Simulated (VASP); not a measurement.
# Pb (Fm-3m) in VASP: notebook, part 2 of 2

VASP 6.6.1.

## (3) Single point, PBEsol

This run uses another cell than the first one, of 30.04 Å³/atom.

INCAR

```
  PREC = Accurate
  ENCUT = 500
  EDIFF = 1E-6
  ISMEAR = -1
  SIGMA = 0.15
  LREAL = False
  LASPH = True
  NELM = 120
  ALGO = Normal
  ISIF = 2
  LWAVE = False
  LCHARG = False
  GGA = PS
  NBANDS = 13
  GGA_COMPAT = False
```

KPOINTS

```
regular mesh
0
Gamma
  16 16 16
```

POSCAR

```
Pb
1.0
    0.0000000000      2.4674042415      2.4674042415
    2.4674042415      0.0000000000      2.4674042415
    2.4674042415      2.4674042415      0.0000000000
Pb
1
Direct
    0.0000000000      0.0000000000      0.0000000000
```

Potentials or basis: VASP PAW PBE potentials, release 64 (Pb_d).

Started as:

```
> cat potpaw_PBE.64/Pb_d/POTCAR > POTCAR
> mpirun -np 1 vasp_std > vasp.out
```

OUTCAR:

```text
PREC = Accurate
   ENCUT = 500
   EDIFF = 1E-6
   ISMEAR = -1
   LREAL = False
   LASPH = True
   NELM = 120
   ISIF = 2
   GGA = PS

 ion  position               nearest neighbor table
   1  0.000  0.000  0.000-

  LATTYP: Found a face centered cubic cell.
 ALAT       =     4.9348084830

  Lattice vectors:

 A1 = (   0.0000000000,   2.4674042415,   2.4674042415)
 A2 = (   2.4674042415,   0.0000000000,   2.4674042415)
 A3 = (   2.4674042415,   2.4674042415,   0.0000000000)

Analysis of symmetry for initial positions (statically):
=====================================================================
 Subroutine PRICEL returns:
 Original cell was already a primitive cell.

 Routine SETGRP: Setting up the symmetry group for a
 face centered cubic supercell.

 Subroutine GETGRP returns: Found 48 space group operations
 (whereof 48 operations were pure point group operations)
 out of a pool of 48 trial point group operations.

The static configuration has the point symmetry O_h .

Analysis of symmetry for dynamics (positions and initial velocities):
[... 159 lines left out ...]
 val. band max:        7.2050725808   @ k =  -0.3125   0.2500   0.0000
 cond. band min:       7.2431052787   @ k =  -0.4375   0.3750   0.1875
 fundamental gap:      0.0380326979
 Fermi energy:         7.2319861442

 k-point     1 :       0.0000    0.0000    0.0000
  band No.  band energies     occupation
      1      -9.7898      2.00000
      2      -9.7898      2.00000
      3      -9.7898      2.00000
      4      -9.6440      2.00000
      5      -9.6440      2.00000
      6      -4.6271      2.00000
      7      14.6890      0.00000
      8      14.6890      0.00000
      9      14.6890      0.00000
     10      16.9741      0.00000
     11      18.6386      0.00000
     12      19.7516      0.00000
     13      19.7516      0.00000
[... 354 lines left out ...]
  band No.  band energies     occupation
      1      -9.7928      2.00000
      2      -9.7766      2.00000
      3      -9.7702      2.00000
      4      -9.6511      2.00000
      5      -9.6385      2.00000
      6      -4.4245      2.00000
      7      12.8702      0.00000
      8      13.7100      0.00000
      9      14.7731      0.00000
     10      16.7767      0.00000
     11      19.2217      0.00000
     12      19.8359      0.00000
     13      20.5730      0.00000

 [... further k-points ...]
[... 5 lines left out ...]
  --------------------------------------------------------------------------------------
  -------------------------------------------------------------------------------------
  Total       -0.0150540     -0.0150540     -0.0150540     -0.0000000     -0.0000000      0.0000000
  in kB       -0.8028099     -0.8028099     -0.8028099     -0.0000000     -0.0000000      0.0000000
  external PRESSURE =      -0.8028099 kB  Pullay stress =       0.0000000 kB

 VOLUME and BASIS-vectors are now :
 -----------------------------------------------------------------------------
  energy-cutoff  :      500.00
  volume of cell :       30.04
      direct lattice vectors                 reciprocal lattice vectors
     0.000000000  2.467404242  2.467404242    -0.202642109  0.202642109  0.202642109
     2.467404242  0.000000000  2.467404242     0.202642109 -0.202642109  0.202642109
     2.467404242  2.467404242  0.000000000     0.202642109  0.202642109 -0.202642109

 POSITION                                       TOTAL-FORCE (eV/Angst)
 -----------------------------------------------------------------------------------
      0.00000      0.00000      0.00000         0.000000      0.000000      0.000000
 -----------------------------------------------------------------------------------
    total drift:                               -0.000000     -0.000000     -0.000000

  FREE ENERGIE OF THE ION-ELECTRON SYSTEM (eV)
  ---------------------------------------------------
  free  energy   TOTEN  =        -4.0186441739 eV

  energy  without entropy=       -3.9822386116  energy(sigma->0) =       -4.00044139
```

OSZICAR:

```text
N       E                     dE             d eps       ncg     rms          rms(c)
DAV:   1     0.106308334877E+03    0.10631E+03   -0.70071E+03  3823   0.124E+03
DAV:   2     0.104390528729E+01   -0.10526E+03   -0.10186E+03  3980   0.307E+02
DAV:   3    -0.391940036388E+01   -0.49633E+01   -0.49404E+01  4681   0.726E+01
DAV:   4    -0.403115186707E+01   -0.11175E+00   -0.11173E+00  4680   0.116E+01
DAV:   5    -0.403608309897E+01   -0.49312E-02   -0.49310E-02  5260   0.229E+00    0.588E-01
DAV:   6    -0.402225023914E+01    0.13833E-01   -0.18013E-02  4846   0.240E+00    0.277E-01
DAV:   7    -0.401886119391E+01    0.33890E-02   -0.72084E-03  4910   0.140E+00    0.915E-02
DAV:   8    -0.401864601275E+01    0.21518E-03   -0.41389E-04  5909   0.340E-01    0.955E-03
DAV:   9    -0.401864433728E+01    0.16755E-05   -0.70818E-06  4890   0.492E-02    0.438E-03
DAV:  10    -0.401864417393E+01    0.16335E-06   -0.52446E-07  3170   0.102E-02
   1 F= -.40186442E+01 E0= -.40004414E+01  d E =-.364056E-01
```

Run time: 35 s. Hardware: 1 thread of Intel Xeon 8481C, shared host; peak memory 0.19 GiB.

What came out:

```yaml
Free_energy: -4.0186 eV
Pressure: -0.1 GPa
Band_gap_on_the_k_mesh: zero (bands 7 and 8 overlap by 9.21 eV)
```

Levels at points of the mesh, in eV from the Fermi level:
```
           k point  band 5  band 6  band 7  band 8  band 9  band 10
(0.00, 0.00, 0.00)  -16.88  -11.86    7.46    7.46    7.46     9.74
(0.50, 0.00, 0.00)  -16.74   -8.17   -4.30    5.60    5.60     9.21
(0.50, 0.50, 0.00)  -16.70   -6.74   -3.35    2.02    2.02     5.36
```

Caveat: the PAW data sets were made with another functional, which shifts forces and pressure a little; spin-orbit coupling is left out, which moves the levels of the heavy elements.

## (4) Single point, PBEsol

This run uses another cell than the first one, of 30.04 Å³/atom.

INCAR

```
SYSTEM = Pb
PREC = Accurate
ENCUT = 500
EDIFF = 1E-6
ISMEAR = -1
SIGMA = 0.15
LREAL = .False.
LASPH = .True.
NELM = 120
ALGO = Normal
ISIF = 2
LWAVE = .False.
LCHARG = .False.
GGA = PS
NBANDS = 13
GGA_COMPAT = .False.
```

KPOINTS

```
regular mesh
0
Gamma
  16 16 16
  0 0 0
```

POSCAR is that of step 3.

Started as:

```
> cat potpaw_PBE.64/Pb_d/POTCAR > POTCAR
> mpirun -np 1 vasp_std > vasp.out
```

Wall time 39 s (1 thread of Intel Xeon 8481C, shared host); peak memory 0.19 GiB.

Results (log left out):

| Item | Value |
| --- | --- |
| Free energy | -4.0186 eV |
| Pressure | -0.1 GPa |
| Band gap on the k mesh | zero (bands 7 and 8 overlap by 9.21 eV) |

Levels at points of the mesh, in eV from the Fermi level:
```csv
k point,band 5,band 6,band 7,band 8,band 9,band 10
"(0.00, 0.00, 0.00)",-16.88,-11.86,7.46,7.46,7.46,9.74
"(0.50, 0.00, 0.00)",-16.74,-8.17,-4.30,5.60,5.60,9.21
"(0.50, 0.50, 0.00)",-16.70,-6.74,-3.35,2.02,2.02,5.36
```

Caveat: the PAW data sets were made with another functional, which shifts forces and pressure a little; spin-orbit coupling is left out, which moves the levels of the heavy elements.

The gap in the log of VASP goes by the Fermi energy; the results here count the filled bands.